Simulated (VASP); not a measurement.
Wanted: the native input for a VASP 6.6.1 run.

```
Task                   : single point
Functional             : PBE
Potentials or basis    : VASP PAW PBE potentials, release 64 (Ca_sv, O)
Cutoff                 : 520 eV
k mesh                 : 12 × 12 × 12
Occupations            : gaussian, width 0.05 eV
Spin                   : non-collinear spin, zero start, spin-orbit coupling
Starting moments       : [[0.0, 0.0, 0.0], [0.0, 0.0, 0.0]] μB
Dipole correction      : no
Further INCAR settings : ALGO = Normal; EDIFF = 1e-06; NBANDS = 28
```

The structure of CaO lies in POSCAR:

```
CaO
1.0
    0.0000000000      2.4154225699      2.4154225699
    2.4154225699      0.0000000000      2.4154225699
    2.4154225699      2.4154225699      0.0000000000
Ca O
1 1
Direct
    0.5000000000      0.5000000000      0.5000000000
    0.0000000000      0.0000000000      0.0000000000
```

One way to write it, as run:

INCAR

```
  ALGO = Normal
  EDIFF = 1E-6
  ENCUT = 520
  GGA = PE
  GGA_COMPAT = F
  ISIF = 2
  ISMEAR = 0
  LASPH = T
  LCHARG = F
  LORBIT = 11
  LORBMOM = T
  LREAL = F
  LSORBIT = T
  LWAVE = F
  MAGMOM = 0 0 0 0 0 0
  NBANDS = 28
  NELM = 150
  PREC = Accurate
  SIGMA = 0.05
```

KPOINTS

```
k-points
0
Gamma
  12 12 12
```

Potentials or basis: VASP PAW PBE potentials, release 64 (Ca_sv, O).

Launch:

```bash
$ cat potpaw_PBE.64/Ca_sv/POTCAR potpaw_PBE.64/O/POTCAR > POTCAR
$ mpirun -np 1 vasp_ncl > vasp.out
```

Results of the run:

* Pressure: 0.5 GPa
* Net moment: 0.00 μB per cell
* Valence electrons inside the program's atomic spheres: Ca 8.21; O 5.00

Run time: 82 s on 1 thread of Intel(R) Xeon(R) Platinum 8559C (Emerald Rapids), on a shared host, peak memory 0.29 GiB.
